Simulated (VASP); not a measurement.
# Ga2PdS2 (P6/mmm) in VASP: notebook

The runs below take Ga2PdS2 through single point, with PBE.

All numbers are computed with VASP 6.6.1; they aren't measurements. Logs are shortened: lines on timing, memory, paths and dates and some standing lists are left out, and cuts for length are marked.

### Step 1. The cell of the first run

It takes space group P6/mmm (No. 191, hexagonal). Conventional cell: a = 4.714 Å, b = 4.714 Å, c = 6.812 Å, α = 90.00°, β = 90.00°, γ = 120.00°. Ga (site symmetry -6m2) has 3 Ga at 2.72 Å and 3 Pd at 2.72 Å and 6 S at 3.63 Å within 3.7 Å. Pd (site symmetry 6/mmm) has 2 S at 2.40 Å and 6 Ga at 2.72 Å within 3.2 Å. Within 2.7 Å of S (site symmetry 6mm) lie 1 S at 2.02 Å and 1 Pd at 2.40 Å.

The cell was generated, and may not be a known phase.

### Step 2. Single point, PBE

File INCAR:

```
  PREC = Accurate
  ENCUT = 500
  EDIFF = 1E-6
  ISMEAR = 0
  SIGMA = 0.15
  LREAL = F
  LASPH = T
  NELM = 120
  ALGO = Normal
  ISIF = 2
  LWAVE = F
  LCHARG = F
  GGA = PE
  NBANDS = 32
  GGA_COMPAT = F
```

File KPOINTS:

```
Automatic mesh
0
Gamma
  3 3 2
```

File POSCAR:

```
Ga2PdS2
1.0
    4.7141911859     -0.0000000030      0.0000000000
   -2.3570955904      4.0826093268      0.0000000000
    0.0000000000      0.0000000000      6.8120374310
Ga Pd S
2 1 2
Direct
    0.3333333333      0.6666666667      0.0000000000
    0.6666666667      0.3333333333      0.0000000000
    0.0000000000      0.0000000000      0.0000000000
    0.0000000000      0.0000000000      0.6479116998
    0.0000000000      0.0000000000      0.3520883002
```

Potentials or basis: VASP PAW PBE potentials, release 64 (Ga_d, Pd, S).

On the command line:

```console
$ cat potpaw_PBE.64/Ga_d/POTCAR potpaw_PBE.64/Pd/POTCAR potpaw_PBE.64/S/POTCAR > POTCAR
$ mpirun -np 1 vasp_std > vasp.out
```

OUTCAR:

```text
PREC = Accurate
   ENCUT = 500
   EDIFF = 1E-6
   ISMEAR = 0
   LREAL = F
   LASPH = T
   NELM = 120
   ISIF = 2
   GGA = PE

 ion  position               nearest neighbor table
   1  0.333  0.667  0.000-   2 2.72   2 2.72   3 2.72   3 2.72   3 2.72   2 2.72
   2  0.667  0.333  0.000-   1 2.72   1 2.72   3 2.72   3 2.72   3 2.72   1 2.72
   3  0.000  0.000  0.000-   4 2.40   5 2.40   1 2.72   2 2.72   2 2.72   1 2.72   2 2.72   1 2.72

   4  0.000  0.000  0.648-   5 2.02   3 2.40
   5  0.000  0.000  0.352-   4 2.02   3 2.40

  LATTYP: Found a hexagonal cell.
 ALAT       =     4.7141911859
 C/A-ratio  =     1.4450066114

  Lattice vectors:

 A1 = (   4.7141911859,  -0.0000000030,   0.0000000000)
 A2 = (  -2.3570955904,   4.0826093268,   0.0000000000)
 A3 = (   0.0000000000,   0.0000000000,   6.8120374310)

Analysis of symmetry for initial positions (statically):
=====================================================================
 Subroutine PRICEL returns:
 Original cell was already a primitive cell.

 Routine SETGRP: Setting up the symmetry group for a
 hexagonal supercell.

 Subroutine GETGRP returns: Found 24 space group operations
 (whereof 24 operations were pure point group operations)
 out of a pool of 24 trial point group operations.

The static configuration has the point symmetry D_6h.

Analysis of symmetry for dynamics (positions and initial velocities):
=====================================================================
 Subroutine PRICEL returns:
 Original cell was already a primitive cell.

 Routine SETGRP: Setting up the symmetry group for a
 hexagonal supercell.

 Subroutine GETGRP returns: Found 24 space group operations
 (whereof 24 operations were pure point group operations)
 out of a pool of 24 trial point group operations.

The dynamic configuration has the point symmetry D_6h.

 Subroutine INISYM returns: Found 24 space group operations
 (whereof 24 operations are pure point group operations),
 and found     1 'primitive' translations

----------------------------------------------------------------------------------------

                                     Primitive cell

  volume of cell :     131.1058

  direct lattice vectors                    reciprocal lattice vectors
     4.714191186 -0.000000003  0.000000000     0.212125466  0.122470695  0.000000000
    -2.357095590  4.082609327  0.000000000     0.000000000  0.244941389  0.000000000
     0.000000000  0.000000000  6.812037431     0.000000000  0.000000000  0.146798958

  length of vectors
     4.714191186  4.714191186  6.812037431     0.244941389  0.244941389  0.146798958

  position of ions in fractional coordinates (direct lattice)
     0.333333333  0.666666667  0.000000000
     0.666666667  0.333333333  0.000000000
     0.000000000  0.000000000  0.000000000
     0.000000000  0.000000000  0.647911700
     0.000000000  0.000000000  0.352088300

  ion indices of the primitive-cell ions
   primitive index   ion index
                 1           1
                 2           2
                 3           3
                 4           4
                 5           5

----------------------------------------------------------------------------------------

 KPOINTS: Automatic mesh

Automatic generation of k-mesh.
 Grid dimensions read from file:
 generate k-points for:    3    3    2

 Generating k-lattice:

  Cartesian coordinates                     Fractional coordinates (reciprocal lattice)
     0.070708489  0.040823565  0.000000000     0.333333333  0.000000000  0.000000000
     0.000000000  0.081647130  0.000000000     0.000000000  0.333333333  0.000000000
     0.000000000  0.000000000  0.073399479     0.000000000  0.000000000  0.500000000

  Length of vectors
     0.081647130  0.081647130  0.073399479

  Shift w.r.t. Gamma in fractional coordinates (k-lattice)
     0.000000000  0.000000000  0.000000000

 Subroutine IBZKPT returns following result:
 ===========================================

 Found      6 irreducible k-points:

 Following reciprocal coordinates:
            Coordinates               Weight
  0.000000  0.000000  0.000000      1.000000
  0.333333  0.000000  0.000000      6.000000
  0.333333  0.333333  0.000000      2.000000
  0.000000  0.000000  0.500000      1.000000
  0.333333  0.000000  0.500000      6.000000
  0.333333  0.333333  0.500000      2.000000
   k-points           NKPTS =      6   k-points in BZ     NKDIM =      6   number of bands    NBANDS=     32
   number of dos      NEDOS =    301   number of ions     NIONS =      5
   total plane-waves  NPLWV =  64800
   dimension x,y,z NGX =    36 NGY =   36 NGZ =   50
   dimension x,y,z NGXF=    72 NGYF=   72 NGZF=  100
   ions per type =               2   1   2
   NGX,Y,Z   is equivalent  to a cutoff of  12.70, 12.70, 12.20 a.u.
   NGXF,Y,Z  is equivalent  to a cutoff of  25.39, 25.39, 24.40 a.u.
 SYSTEM =  unknown system
   PREC   = accura    normal or accurate (medium, high low for compatibility)
   ISTART =      0    job   : 0-new  1-cont  2-samecut
   ICHARG =      2    charge: 1-file 2-atom 10-const
   ISPIN  =      1    spin polarized calculation?
   LNONCOLLINEAR =      F non collinear calculations
   LSORBIT =      F    spin-orbit coupling
   LASPH  =      T    aspherical Exc in radial PAW
   ENCUT  =  500.0 eV  36.75 Ry    6.06 a.u.   8.60  8.60 12.42*2*pi/ulx,y,z
   NELM   =    120;   NELMIN=  2; NELMDL= -5     # of ELM steps
   EDIFF  = 0.1E-05   stopping-criterion for ELM
   LREAL  =      F    real-space projection
   EDIFFG = 0.1E-04   stopping-criterion for IOM
   NSW    =      0    number of steps for IOM
   IBRION =     -1    ionic relax: 0-MD 1-quasi-New 2-CG
   NFREE  =      0    steps in history (QN), initial steepest desc. (CG)
   ISIF   =      2    stress and relaxation
   ISYM   =      2    0-nonsym 1-usesym 2-fastsym
   POTIM  = 0.5000    time-step for ionic-motion
   TEBEG  =    0.0;   TEEND  =   0.0 temperature during run
   PSTRESS=    0.0 pullay stress
   NELECT =      48.0000    total number of electrons
   NUPDOWN=      -1.0000    fix difference up-down
   EMIN   =  10.00;   EMAX   =-10.00  energy-range for DOS
   EFERMI =   0.00;   METHOD = LEGACY
   ISMEAR =     0;   SIGMA  =   0.15  broadening in eV -4-tet -1-fermi 0-gaus
   EFERMI_NEDOS =   21; number of points for ismear=-14 and -15
   IALGO  =     38    algorithm
   IMIX   =      4    mixing-type and parameters
     AMIX     =   0.40;   BMIX     =  1.00
     AMIX_MAG =   1.60;   BMIX_MAG =  1.00
  volume/ion in A,a.u.               =      26.22       176.95
  Fermi-wavevector in a.u.,A,eV,Ry     =   1.171156  2.213163 18.661822  1.371605
  Thomas-Fermi vector in A             =   2.307603
   LORBIT       =      0    0 simple, 1 ext, 2 COOP (PROOUT), +10 PAW based schemes
   GGA     = PE    functional components
   LHFCALC =     F    Hartree Fock is set to
   AEXX    =    0.0000 exact exchange contribution
   IVDW    =     0    specifies the selected vdW correction
   LEPSILON=     F    determine dielectric tensor
   LRPA    =     F    only Hartree local field effects (RPA)
 non-spin polarized calculation
 Gauss-broadening in eV      SIGMA  =   0.15
  energy-cutoff  :      500.00
  volume of cell :      131.11
 maximum number of plane-waves:      3343
 NGX is ok and might be reduce to    36

 number of electron      48.0000020 magnetization

 Free energy of the ion-electron system (eV)
  ---------------------------------------------------
  ext. energy  EPLUGINS =         0.00000000
  ---------------------------------------------------
  free energy    TOTEN  =       -18.34237896 eV

  energy without entropy =      -18.32069614  energy(sigma->0) =      -18.33153755

 E-fermi :   2.6474     XC(G=0):  -8.6172

 val. band max:        2.5469917055   @ k =   0.3333   0.3333   0.0000
 cond. band min:       2.9309660861   @ k =   0.3333   0.0000   0.0000
 fundamental gap:      0.3839743806
 Fermi energy:         2.6474475723

 k-point     1 :       0.0000    0.0000    0.0000
  band No.  band energies     occupation
      1     -12.2908      2.00000
      2     -12.1858      2.00000
      3     -12.0750      2.00000
      4     -12.0750      2.00000
      5     -12.0018      2.00000
      6     -12.0018      2.00000
[... 24 lines left out ...]
     31       6.2016      0.00000
     32       8.3910      0.00000

 k-point     2 :       0.3333    0.0000    0.0000
  band No.  band energies     occupation
      1     -12.2564      2.00000
      2     -12.1547      2.00000
      3     -12.1048      2.00000
      4     -12.0878      2.00000
      5     -12.0745      2.00000
      6     -12.0621      2.00000
[... 24 lines left out ...]
     31       9.1952      0.00000
     32       9.2538      0.00000

 k-point     3 :       0.3333    0.3333    0.0000
  band No.  band energies     occupation
      1     -12.2463      2.00000
      2     -12.1332      2.00000
      3     -12.1280      2.00000
      4     -12.1280      2.00000
      5     -12.0990      2.00000
      6     -12.0222      2.00000
[... 24 lines left out ...]
     31       8.9551      0.00000
     32       9.9418      0.00000

 k-point     4 :       0.0000    0.0000    0.5000
  band No.  band energies     occupation
      1     -12.2083      2.00000
      2     -12.1859      2.00000
      3     -12.0751      2.00000
      4     -12.0751      2.00000
      5     -12.0018      2.00000
      6     -12.0018      2.00000
[... 24 lines left out ...]
     31       7.7681      0.00000
     32       8.2669      0.00000

 k-point     5 :       0.3333    0.0000    0.5000
  band No.  band energies     occupation
      1     -12.1967      2.00000
      2     -12.1572      2.00000
      3     -12.1075      2.00000
      4     -12.0878      2.00000
      5     -12.0745      2.00000
      6     -12.0455      2.00000
[... 24 lines left out ...]
     31       9.7408      0.00000
     32      10.1901      0.00000

 k-point     6 :       0.3333    0.3333    0.5000
  band No.  band energies     occupation
      1     -12.2051      2.00000
      2     -12.1502      2.00000
      3     -12.1280      2.00000
      4     -12.1280      2.00000
      5     -12.0462      2.00000
      6     -12.0222      2.00000
[... 24 lines left out ...]
     31      10.1084      0.00000
     32      10.3954      0.00000

------------------------ aborting loop because EDIFF is reached ----------------------------------------

  FORCE on cell =-STRESS in cart. coord.  units (eV):
  Direction    XX          YY          ZZ          XY          YZ          ZX
  --------------------------------------------------------------------------------------
  -------------------------------------------------------------------------------------
  Total       -0.0073906     -0.0073906     -0.0972645      0.0000000      0.0000000      0.0000000
  in kB       -0.0903165     -0.0903165     -1.1886202      0.0000000      0.0000000      0.0000000
  external PRESSURE =      -0.4564177 kB  Pullay stress =       0.0000000 kB

 VOLUME and BASIS-vectors are now :
 -----------------------------------------------------------------------------
  energy-cutoff  :      500.00
  volume of cell :      131.11
      direct lattice vectors                 reciprocal lattice vectors
     4.714191186 -0.000000003  0.000000000     0.212125466  0.122470695  0.000000000
    -2.357095590  4.082609327  0.000000000     0.000000000  0.244941389  0.000000000
     0.000000000  0.000000000  6.812037431     0.000000000  0.000000000  0.146798958

 POSITION                                       TOTAL-FORCE (eV/Angst)
 -----------------------------------------------------------------------------------
      0.00000      2.72174      0.00000        -0.000000     -0.000000      0.000000
      2.35710      1.36087      0.00000        -0.000000     -0.000000      0.000000
      0.00000      0.00000      0.00000         0.000000      0.000000      0.000000
      0.00000      0.00000      4.41360         0.000000      0.000000     -0.062585
      0.00000      0.00000      2.39844         0.000000      0.000000      0.062585
 -----------------------------------------------------------------------------------
    total drift:                                0.000000      0.000000      0.000000

  FREE ENERGIE OF THE ION-ELECTRON SYSTEM (eV)
  ---------------------------------------------------
  free  energy   TOTEN  =       -18.3423789600 eV

  energy  without entropy=      -18.3206961356  energy(sigma->0) =      -18.33153755
```

It took 31 s on 1 thread of Intel Xeon 8481C, shared host; peak memory 0.25 GiB.

What came out:

```yaml
Free_energy: -18.3424 eV
Pressure: 0.0 GPa
Largest_force: 0.063 eV/Å
Band_gap_on_the_k_mesh: zero (bands 24 and 25 overlap by 0.67 eV)
```

Forces on the atoms (eV/Å):
```
Ga   0.000  0.000  0.000
Ga   0.000  0.000  0.000
Pd   0.000  0.000  0.000
S    0.000  0.000 -0.063
S    0.000  0.000  0.063
```

Stress tensor (GPa, compression positive):
```
-0.01  0.00  0.00
 0.00 -0.01  0.00
 0.00  0.00 -0.12
```

Caveat: the k points lie up to 0.51 Å⁻¹ apart, too coarse for converged energies and pressures of a metal.

(Continued in part 2 of 2.)

The gap in the log of VASP goes by the Fermi energy; the results here count the filled bands.